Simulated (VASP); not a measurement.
# InSe (P1) in VASP: single point with r2SCAN

Aim: the single point of InSe with r2SCAN.

All numbers are computed with VASP 6.6.1; they aren't measurements. Logs are shortened: lines on timing, memory, paths and dates and some standing lists are left out, and cuts for length are marked.

### 1 The cell of the first run

The typed cell holds 8 atoms: a = 6.250 Å, b = 6.250 Å, c = 9.429 Å, α = 109.15°, β = 109.15°, γ = 38.53°.

### 2 Single point, r2SCAN

POSCAR

```
InSe
1.0
    5.9000680000     -2.0622220000      0.0683800000
    5.9000680000      2.0622220000      0.0683800000
   -3.3786370000      0.0000000000      8.8030180000
In Se
4 4
Direct
    0.1080361029      0.1435400399      0.4827610512
    0.9050356748      0.8723277511      0.0222983628
    0.1159679817      0.1206362473      0.9906850131
    0.8952794446      0.8983731949      0.5195845371
    0.3321827121      0.3407564738      0.1817351070
    0.6507097259      0.6407282593      0.3122353573
    0.3684106521      0.3244527272      0.6598317761
    0.6602647457      0.6458734726      0.8237065139
```

INCAR.step1

```
SYSTEM = InSe
ALGO = Normal
EDIFF = 1E-4
ENCUT = 520
GGA = PE
ISMEAR = -1
LASPH = .True.
LCHARG = .False.
LREAL = .False.
LWAVE = .True.
NBANDS = 48
NELM = 60
PREC = Accurate
SIGMA = 0.039
```

INCAR.step2

```
SYSTEM = InSe
ALGO = Normal
EDIFF = 1E-7
ENCUT = 520
ISIF = 2
ISMEAR = -1
ISTART = 1
LASPH = .True.
LCHARG = .True.
LELF = .True.
LMIXTAU = .True.
LREAL = .False.
LVHAR = .True.
LWAVE = .False.
METAGGA = R2SCAN
NBANDS = 48
NELM = 60
PREC = Accurate
SIGMA = 0.039
```

KPOINTS

```
k-points
0
Gamma
  4 4 2
  0 0 0
```

Potentials or basis: VASP PAW PBE potentials, release 64 (In_d, Se).

Command:

```
$ cat potpaw_PBE.64/In_d/POTCAR potpaw_PBE.64/Se/POTCAR > POTCAR
$ cp INCAR.step1 INCAR
$ mpirun -np 1 vasp_std > vasp.out
$ cp INCAR.step2 INCAR
$ mpirun -np 1 vasp_std > vasp.out
```

OUTCAR:

```text
SYSTEM = InSe
   EDIFF = 1E-7
   ENCUT = 520
   ISIF = 2
   ISMEAR = -1
   ISTART = 1
   LASPH = .True.
   LREAL = .False.
   METAGGA = R2SCAN
   NELM = 60
   PREC = Accurate

 ion  position               nearest neighbor table
   1  0.108  0.144  0.483-   7 2.56   6 2.60   6 2.75   4 2.84   4 3.68   4 3.76
   2  0.905  0.872  0.022-   5 2.68   8 2.76   5 2.81   3 2.83   3 3.68   3 3.77
   3  0.116  0.121  0.991-   5 2.58   8 2.68   8 2.74   2 2.83   2 3.68   2 3.77
   4  0.895  0.898  0.520-   7 2.55   7 2.70   1 2.84   6 2.93   1 3.68   1 3.76
   5  0.332  0.341  0.182-   3 2.58   2 2.68   2 2.81
   6  0.651  0.641  0.312-   1 2.60   1 2.75   4 2.93
   7  0.368  0.324  0.660-   4 2.55   1 2.56   4 2.70
   8  0.660  0.646  0.824-   3 2.68   3 2.74   2 2.76

  LATTYP: Found a base centered monoclinic cell.
 ALAT       =    11.8009284769
 B/A-ratio  =     0.3495016522
 C/A-ratio  =     0.7990151406
 COS(beta)  =    -0.3474759543

  Lattice vectors:

 A1 = (   5.9000680000,  -2.0622220000,   0.0683800000)
 A2 = (   5.9000680000,   2.0622220000,   0.0683800000)
 A3 = (  -3.3786370000,   0.0000000000,   8.8030180000)

Analysis of symmetry for initial positions (statically):
=====================================================================
 Subroutine PRICEL returns:
 Original cell was already a primitive cell.

 Routine SETGRP: Setting up the symmetry group for a
 base centered monoclinic supercell.

 Subroutine GETGRP returns: Found  1 space group operations
 (whereof  1 operations were pure point group operations)
 out of a pool of  4 trial point group operations.

The static configuration has the point symmetry C_1 .

Analysis of symmetry for dynamics (positions and initial velocities):
=====================================================================
 Subroutine PRICEL returns:
 Original cell was already a primitive cell.

 Routine SETGRP: Setting up the symmetry group for a
 base centered monoclinic supercell.

 Subroutine GETGRP returns: Found  1 space group operations
 (whereof  1 operations were pure point group operations)
 out of a pool of  4 trial point group operations.

The dynamic configuration has the point symmetry C_1 .

 Subroutine INISYM returns: Found  1 space group operations
 (whereof  1 operations are pure point group operations),
 and found     1 'primitive' translations

----------------------------------------------------------------------------------------

                                     Primitive cell

  volume of cell :     215.1699

  direct lattice vectors                    reciprocal lattice vectors
     5.900068000 -2.062222000  0.068380000     0.084369496 -0.242456923  0.032381383
     5.900068000  2.062222000  0.068380000     0.084369496  0.242456923  0.032381383
    -3.378637000  0.000000000  8.803018000    -0.001310729  0.000000000  0.113094341

  length of vectors
     6.250459008  6.250459008  9.429120526     0.258751087  0.258751087  0.113101937

  position of ions in fractional coordinates (direct lattice)
     0.108036103  0.143540040  0.482761051
     0.905035675  0.872327751  0.022298363
     0.115967982  0.120636247  0.990685013
     0.895279445  0.898373195  0.519584537
     0.332182712  0.340756474  0.181735107
     0.650709726  0.640728259  0.312235357
     0.368410652  0.324452727  0.659831776
     0.660264746  0.645873473  0.823706514

  ion indices of the primitive-cell ions
   primitive index   ion index
                 1           1
                 2           2
                 3           3
                 4           4
                 5           5
                 6           6
                 7           7
                 8           8

----------------------------------------------------------------------------------------

 KPOINTS: k-points

Automatic generation of k-mesh.
 Grid dimensions read from file:
 generate k-points for:    4    4    2

 Generating k-lattice:

  Cartesian coordinates                     Fractional coordinates (reciprocal lattice)
     0.021092374 -0.060614231  0.008095346     0.250000000  0.000000000  0.000000000
     0.021092374  0.060614231  0.008095346     0.000000000  0.250000000  0.000000000
    -0.000655365  0.000000000  0.056547171     0.000000000  0.000000000  0.500000000

  Length of vectors
     0.064687772  0.064687772  0.056550968

  Shift w.r.t. Gamma in fractional coordinates (k-lattice)
     0.000000000  0.000000000  0.000000000

 Subroutine IBZKPT returns following result:
 ===========================================

 Found     20 irreducible k-points:

 Following reciprocal coordinates:
            Coordinates               Weight
  0.000000  0.000000  0.000000      1.000000
  0.250000  0.000000  0.000000      2.000000
 -0.000000 -0.250000  0.000000      2.000000
  0.500000  0.000000  0.000000      1.000000
  0.000000  0.500000  0.000000      1.000000
  0.250000  0.250000  0.000000      2.000000
[... 12 lines left out ...]
 -0.250000  0.250000  0.500000      2.000000
  0.500000  0.500000  0.500000      1.000000
   k-points           NKPTS =     20   k-points in BZ     NKDIM =     20   number of bands    NBANDS=     48
   number of dos      NEDOS =    301   number of ions     NIONS =      8
   total plane-waves  NPLWV = 161280
   dimension x,y,z NGX =    48 NGY =   48 NGZ =   70
   dimension x,y,z NGXF=    96 NGYF=   96 NGZF=  140
   ions per type =               4   4
   NGX,Y,Z   is equivalent  to a cutoff of  12.77, 12.77, 12.34 a.u.
   NGXF,Y,Z  is equivalent  to a cutoff of  25.53, 25.53, 24.68 a.u.
 SYSTEM =  InSe
   PREC   = accura    normal or accurate (medium, high low for compatibility)
   ISTART =      1    job   : 0-new  1-cont  2-samecut
   ICHARG =      0    charge: 1-file 2-atom 10-const
   ISPIN  =      1    spin polarized calculation?
   LNONCOLLINEAR =      F non collinear calculations
   LSORBIT =      F    spin-orbit coupling
   LASPH  =      T    aspherical Exc in radial PAW
   ENCUT  =  520.0 eV  38.22 Ry    6.18 a.u.  11.62 11.62 17.53*2*pi/ulx,y,z
   NELM   =     60;   NELMIN=  2; NELMDL=  0     # of ELM steps
   EDIFF  = 0.1E-06   stopping-criterion for ELM
   LREAL  =      F    real-space projection
   EDIFFG = 0.1E-05   stopping-criterion for IOM
   NSW    =      0    number of steps for IOM
   IBRION =     -1    ionic relax: 0-MD 1-quasi-New 2-CG
   NFREE  =      0    steps in history (QN), initial steepest desc. (CG)
   ISIF   =      2    stress and relaxation
   ISYM   =      2    0-nonsym 1-usesym 2-fastsym
   POTIM  = 0.5000    time-step for ionic-motion
   TEBEG  =    0.0;   TEEND  =   0.0 temperature during run
   PSTRESS=    0.0 pullay stress
   NELECT =      76.0000    total number of electrons
   NUPDOWN=      -1.0000    fix difference up-down
   EMIN   =  10.00;   EMAX   =-10.00  energy-range for DOS
   EFERMI =   0.00;   METHOD = LEGACY
   ISMEAR =    -1;   SIGMA  =   0.04  broadening in eV -4-tet -1-fermi 0-gaus
   EFERMI_NEDOS =   21; number of points for ismear=-14 and -15
   IALGO  =     38    algorithm
   IMIX   =      4    mixing-type and parameters
     AMIX     =   0.40;   BMIX     =  1.00
     AMIX_MAG =   1.60;   BMIX_MAG =  1.00
  volume/ion in A,a.u.               =      26.90       181.50
  Fermi-wavevector in a.u.,A,eV,Ry     =   1.157228  2.186843 18.220597  1.339176
  Thomas-Fermi vector in A             =   2.293841
   LORBIT       =      0    0 simple, 1 ext, 2 COOP (PROOUT), +10 PAW based schemes
   METAGGA = R2SCAN    functional components
   LHFCALC =     F    Hartree Fock is set to
   AEXX    =    0.0000 exact exchange contribution
   IVDW    =     0    specifies the selected vdW correction
   LEPSILON=     F    determine dielectric tensor
   LRPA    =     F    only Hartree local field effects (RPA)
 non-spin polarized calculation
  energy-cutoff  :      520.00
  volume of cell :      215.17
 maximum number of plane-waves:      5818
 NGX is ok and might be reduce to    48

 number of electron      76.0000000 magnetization

 Free energy of the ion-electron system (eV)
  ---------------------------------------------------
  ext. energy  EPLUGINS =         0.00000000
  ---------------------------------------------------
  free energy    TOTEN  =      -152.36076240 eV

  energy without entropy =     -152.36076240  energy(sigma->0) =     -152.36076240

 E-fermi :   4.9461     XC(G=0):  -9.9359

 val. band max:        4.1992479229   @ k =   0.0000   0.0000   0.0000
 cond. band min:       5.6595953386   @ k =   0.0000   0.0000   0.0000
 fundamental gap:      1.4603474157
 Fermi energy:         4.9460886164

 k-point     1 :       0.0000    0.0000    0.0000
  band No.  band energies     occupation
      1     -10.8478      2.00000
      2     -10.7639      2.00000
      3     -10.6053      2.00000
      4     -10.5983      2.00000
      5     -10.4796      2.00000
      6     -10.4309      2.00000
[... 40 lines left out ...]
     47      10.0262      0.00000
     48      10.4650      0.00000

 k-point     2 :       0.2500    0.0000    0.0000
  band No.  band energies     occupation
      1     -10.8878      2.00000
      2     -10.7636      2.00000
      3     -10.6078      2.00000
      4     -10.5906      2.00000
      5     -10.5711      2.00000
      6     -10.5222      2.00000
[... 40 lines left out ...]
     47      10.4855      0.00000
     48      10.6867      0.00000

 k-point     3 :      -0.0000   -0.2500    0.0000
  band No.  band energies     occupation
      1     -10.8814      2.00000
      2     -10.7484      2.00000
      3     -10.6021      2.00000
      4     -10.5987      2.00000
      5     -10.5566      2.00000
      6     -10.5359      2.00000
[... 40 lines left out ...]
     47      10.4443      0.00000
     48      10.6847      0.00000

 k-point     4 :       0.5000    0.0000    0.0000
  band No.  band energies     occupation
      1     -10.9303      2.00000
      2     -10.7587      2.00000
      3     -10.6932      2.00000
      4     -10.6322      2.00000
      5     -10.5732      2.00000
      6     -10.5362      2.00000
[... 754 lines left out ...]
     47       9.7684      0.00000
     48      10.1687      0.00000

 k-point    19 :      -0.2500    0.2500    0.5000
  band No.  band energies     occupation
      1     -10.9249      2.00000
      2     -10.7473      2.00000
      3     -10.6749      2.00000
      4     -10.6424      2.00000
      5     -10.5667      2.00000
      6     -10.5535      2.00000
[... 40 lines left out ...]
     47      10.0578      0.00000
     48      10.2858      0.00000

 k-point    20 :       0.5000    0.5000    0.5000
  band No.  band energies     occupation
      1     -10.8329      2.00000
      2     -10.7362      2.00000
      3     -10.5481      2.00000
      4     -10.5302      2.00000
      5     -10.4975      2.00000
      6     -10.4721      2.00000
[... 40 lines left out ...]
     47       9.5525      0.00000
     48       9.8235      0.00000

------------------------ aborting loop because EDIFF is reached ----------------------------------------

  FORCE on cell =-STRESS in cart. coord.  units (eV):
  Direction    XX          YY          ZZ          XY          YZ          ZX
  --------------------------------------------------------------------------------------
  -------------------------------------------------------------------------------------
  Total        1.0016992      1.8159643      1.1093389      0.0442009     -0.2752071     -0.0778968
  in kB        7.4587556     13.5218572      8.2602514      0.3291246     -2.0492205     -0.5800280
  external PRESSURE =       9.7469547 kB  Pullay stress =       0.0000000 kB

 VOLUME and BASIS-vectors are now :
 -----------------------------------------------------------------------------
  energy-cutoff  :      520.00
  volume of cell :      215.17
      direct lattice vectors                 reciprocal lattice vectors
     5.900068000 -2.062222000  0.068380000     0.084369496 -0.242456923  0.032381383
     5.900068000  2.062222000  0.068380000     0.084369496  0.242456923  0.032381383
    -3.378637000  0.000000000  8.803018000    -0.001310729  0.000000000  0.113094341

 POSITION                                       TOTAL-FORCE (eV/Angst)
 -----------------------------------------------------------------------------------
     -0.14676      0.07322      4.26696        -0.846293     -0.423125     -0.431469
     10.41123     -0.06745      0.31783        -0.249692      0.262756     -0.014287
     -1.95118      0.00963      8.73720        -0.445488     -0.106729     -0.372728
      8.82718      0.00638      4.69656         0.260664     -0.545660     -0.863154
      3.35637      0.01768      1.64583         0.550481     -0.334599     -0.018256
      6.56464     -0.02058      2.83692         0.583371      0.369816      0.483564
      1.85861     -0.09065      5.85589        -0.166218      0.677213      0.921166
      4.92330     -0.02968      7.34042         0.313175      0.100327      0.295162
 -----------------------------------------------------------------------------------
    total drift:                               -0.000043     -0.000299      0.000702

  FREE ENERGIE OF THE ION-ELECTRON SYSTEM (eV)
  ---------------------------------------------------
  free  energy   TOTEN  =      -152.3607624011 eV

  energy  without entropy=     -152.3607623999  energy(sigma->0) =     -152.36076240
```

Run time: 25 min. Hardware: 1 thread of Intel Xeon Platinum 8488C (Sapphire Rapids), shared host; peak memory 0.53 GiB.

What came out:

| Property | Result |
| --- | --- |
| Free energy | -152.3608 eV |
| Pressure | 1.0 GPa |
| Largest force | 1.155 eV/Å |
| Band gap on the k mesh | 1.46 eV |

Forces on the atoms (eV/Å):
```
In  -0.846 -0.423 -0.431
In  -0.250  0.263 -0.014
In  -0.445 -0.107 -0.373
In   0.261 -0.546 -0.863
Se   0.550 -0.335 -0.018
Se   0.583  0.370  0.484
Se  -0.166  0.677  0.921
Se   0.313  0.100  0.295
```

Caveat: the atoms stand as in a frame of molecular dynamics; the PAW data sets were made with another functional, which shifts forces and pressure a little; spin-orbit coupling is left out, which moves the levels of the heavy elements. A k mesh can miss the band edges.
